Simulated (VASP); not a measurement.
# La (P6/mmm) in VASP: further runs, part 2 of 2

VASP 6.6.1.

### 4 Single point, PBE

File INCAR:

```
SYSTEM = La
PREC = Accurate ; ENCUT = 520
EDIFF = 1E-6 ; ISMEAR = -1
SIGMA = 0.08 ; LREAL = .FALSE.
LASPH = .TRUE. ; NELM = 80
ALGO = Normal ; ISIF = 2
LWAVE = .FALSE. ; LCHARG = .TRUE.
GGA = PE ; LELF = .TRUE.
LVHAR = .TRUE. ; NBANDS = 24
```

File KPOINTS:

```
regular mesh
0
G
  6 6 9
  0 0 0
```

File POSCAR:

```
La
1.0
    5.9457837319      0.0000000000      0.0000000000
   -2.9728918660      5.1491997573      0.0000000000
    0.0000000000      0.0000000000      3.6256354975
La
3
Direct
    0.0000000000      0.0000000000      0.0000000000
    0.3333333333      0.6666666667      0.5000000000
    0.6666666667      0.3333333333      0.5000000000
```

Potentials or basis: VASP PAW PBE potentials, release 64 (La).

Run with:

```sh
$ cat potpaw_PBE.64/La/POTCAR > POTCAR
$ mpirun -np 1 vasp_std > vasp.out
```

OUTCAR:

```text
SYSTEM = La
   PREC = Accurate
   ENCUT = 520
   EDIFF = 1E-6
   ISMEAR = -1
   LREAL = .FALSE.
   LASPH = .TRUE.
   NELM = 80
   ISIF = 2
   GGA = PE

 ion  position               nearest neighbor table
   1  0.000  0.000  0.000-
   2  0.333  0.667  0.500-   3 3.43   3 3.43   3 3.43
   3  0.667  0.333  0.500-   2 3.43   2 3.43   2 3.43

  LATTYP: Found a hexagonal cell.
 ALAT       =     5.9457837319
 C/A-ratio  =     0.6097826058

[... 840 lines left out ...]

  FORCE on cell =-STRESS in cart. coord.  units (eV):
  Direction    XX          YY          ZZ          XY          YZ          ZX
  --------------------------------------------------------------------------------------
  -------------------------------------------------------------------------------------
  Total        0.1407529      0.1407529      0.1249961     -0.0000000     -0.0000000      0.0000000
  in kB        2.0315845      2.0315845      1.8041564     -0.0000000     -0.0000000      0.0000000
  external PRESSURE =       1.9557751 kB  Pullay stress =       0.0000000 kB

 VOLUME and BASIS-vectors are now :
 -----------------------------------------------------------------------------
  energy-cutoff  :      520.00
  volume of cell :      111.00
      direct lattice vectors                 reciprocal lattice vectors
     5.945783732  0.000000000  0.000000000     0.168186407  0.097102467  0.000000000
    -2.972891866  5.149199757  0.000000000     0.000000000  0.194204934  0.000000000
     0.000000000  0.000000000  3.625635497     0.000000000  0.000000000  0.275813716

 POSITION                                       TOTAL-FORCE (eV/Angst)
 -----------------------------------------------------------------------------------
      0.00000      0.00000      0.00000        -0.000000      0.000000      0.000000
     -0.00000      3.43280      1.81282         0.000000      0.000000     -0.000000
      2.97289      1.71640      1.81282        -0.000000      0.000000      0.000000
 -----------------------------------------------------------------------------------
    total drift:                               -0.000000      0.000000     -0.000000

  FREE ENERGIE OF THE ION-ELECTRON SYSTEM (eV)
  ---------------------------------------------------
  free  energy   TOTEN  =       -14.6085526961 eV

  energy  without entropy=      -14.5084174928  energy(sigma->0) =      -14.55848509
```

stdout:

```text
POSCAR found type information on POSCAR La
 POSCAR found :  1 types and       3 ions
 scaLAPACK will be used
 LDA part: xc-table for (Slater+PW92), standard interpolation
 POSCAR, INCAR and KPOINTS ok, starting setup
 FFT: planning ... GRIDC
 FFT: planning ... GRID_SOFT
 FFT: planning ... GRID
 WAVECAR not read
 entering main loop
```

It took 3.1 min on 1 thread of Oxide Virtual Turin-like, shared host; peak memory 0.25 GiB.

Results:

```
Free energy            : -14.6086 eV
Pressure               : 0.2 GPa
Band gap on the k mesh : zero (an odd number of electrons rules out a gap without spin polarisation)
```

Levels at points of the mesh, in eV from the Fermi level:
| k point | band 14 | band 15 | band 16 | band 17 | band 18 | band 19 | band 20 | band 21 |
| --- | --- | --- | --- | --- | --- | --- | --- | --- |
| (0.00, 0.00, 0.00) | -1.41 | 0.38 | 0.59 | 0.59 | 0.60 | 0.60 | 1.03 | 1.51 |
| (0.50, 0.00, 0.00) | -1.36 | -1.25 | -0.09 | -0.05 | 0.15 | 0.41 | 1.27 | 1.44 |

Caveat: spin-orbit coupling is left out, which moves the levels of the heavy elements.

### 5 Relaxation of cell and atoms, PBE, target pressure 0.16 GPa, at which the enthalpy is minimised

This run uses another cell than the first one, of 39.08 Å³/atom.

File INCAR:

```
PREC = Accurate
ENCUT = 600
EDIFF = 1E-6
ISMEAR = -1
SIGMA = 0.08
LREAL = False
LASPH = True
NELM = 60
ALGO = Normal
ISIF = 3
LWAVE = False
LCHARG = False
GGA = PE
IBRION = 2
NSW = 60
EDIFFG = -0.005
PSTRESS = 1.6
```

File KPOINTS:

```
regular mesh
0
Gamma
  12 12 11
```

File POSCAR:

```
La
1.0
    3.6342454930      0.0000000000      0.0000000000
   -1.8171227465      3.1473489205      0.0000000000
    0.0000000000      0.0000000000      3.4161907634
La
1
Direct
    0.0000000000      0.0000000000      0.0000000000
```

Run with:

```sh
$ cat potpaw_PBE.64/La/POTCAR > POTCAR
$ mpirun -np 1 vasp_std > vasp.out
```

It took 7.8 min on 1 thread of Oxide Virtual Turin-like, shared host; peak memory 0.2 GiB.

The run converged. Its results:

```
Free energy                                                : -4.6241 eV
Relaxed volume                                             : 36.77 Å³/atom
Relaxed cell                                               : a = 3.494 Å, b = 3.494 Å, c = 3.478 Å, α = 90.00°, β = 90.00°, γ = 120.00°
Space group after relaxing (to 0.1 Å)                      : P6/mmm (No. 191)
Energy change on relaxing (the run minimises the enthalpy) : -17.4 meV/atom
Ionic steps                                                : 10
Pressure after relaxing                                    : 0.2 GPa
Band gap on the k mesh                                     : zero (an odd number of electrons rules out a gap without spin polarisation)
```

The path:
| step | energy change (eV) | largest force (eV/Å) | pressure (GPa) | volume (Å³) |
| --- | --- | --- | --- | --- |
| 1 | 0.0000 | 0.0000 | -1.18 | 39.08 |
| 2 | -0.0135 | 0.0000 | -0.16 | 37.26 |
| 3 | -0.0148 | 0.0000 | 0.46 | 36.31 |
| 4 | -0.0168 | 0.0000 | 0.31 | 36.51 |
| 5 | -0.0172 | 0.0000 | 0.24 | 36.63 |
| 6 | -0.0173 | 0.0000 | 0.25 | 36.65 |
| 7 | -0.0173 | 0.0000 | 0.26 | 36.66 |
| 8 | -0.0175 | 0.0000 | 0.12 | 36.82 |
| 9 | -0.0174 | 0.0000 | 0.15 | 36.78 |
| 10 | -0.0174 | 0.0000 | 0.16 | 36.77 |

Final structure:
```
La
1.0
     3.49380    0.00000    0.00000
    -1.74690    3.02572    0.00000
     0.00000    0.00000    3.47846
La
1
Direct
  0.00000 0.00000 0.00000
```

Levels at points of the mesh, in eV from the Fermi level:
```tsv
k point	band 3	band 4	band 5	band 6	band 7	band 8	band 9
(0.00, 0.00, 0.00)	-15.62	-15.62	-2.88	-0.95	1.34	1.75	1.75
(0.50, 0.00, 0.00)	-16.05	-15.70	-1.73	0.19	1.39	1.89	2.03
```

Caveat: the cell is relaxed towards a set pressure, so the run minimises the enthalpy, not the energy; spin-orbit coupling is left out, which moves the levels of the heavy elements.

### 6 Summary

```csv
task,cell,k mesh,cutoff (eV),gap on the mesh (eV),pressure (GPa)
single point,"a = 3.491, b = 3.491, c = 3.477 Å, angles 90.0, 90.0, 120.0°, 1 atom, atomic positions A",12 × 12 × 11,520,none,0.2
single point,"a = 5.942, b = 5.942, c = 3.625 Å, angles 90.0, 90.0, 120.0°, 3 atoms, atomic positions B",6 × 6 × 9,520,none,0.2
single point,"a = 5.946, b = 5.946, c = 3.626 Å, angles 90.0, 90.0, 120.0°, 3 atoms, atomic positions B",6 × 6 × 9,520,none,0.2
relaxation of cell and atoms,"relaxed to 0.16 GPa from a = 3.634, b = 3.634, c = 3.416 Å, angles 90.0, 90.0, 120.0°, 1 atom, atomic positions A",12 × 12 × 11,600,none,0.2
```

Alike in all rows: level PBE; potentials or basis VASP PAW PBE potentials, release 64 (La); no spin polarisation; smearing fermi-dirac 0.08 eV.

Caveats: spin-orbit coupling is left out, which moves the levels of the heavy elements; the cell is relaxed towards a set pressure, so the run minimises the enthalpy, not the energy (at least some runs).

Absolute energies hang on the potentials; compare differences alone.
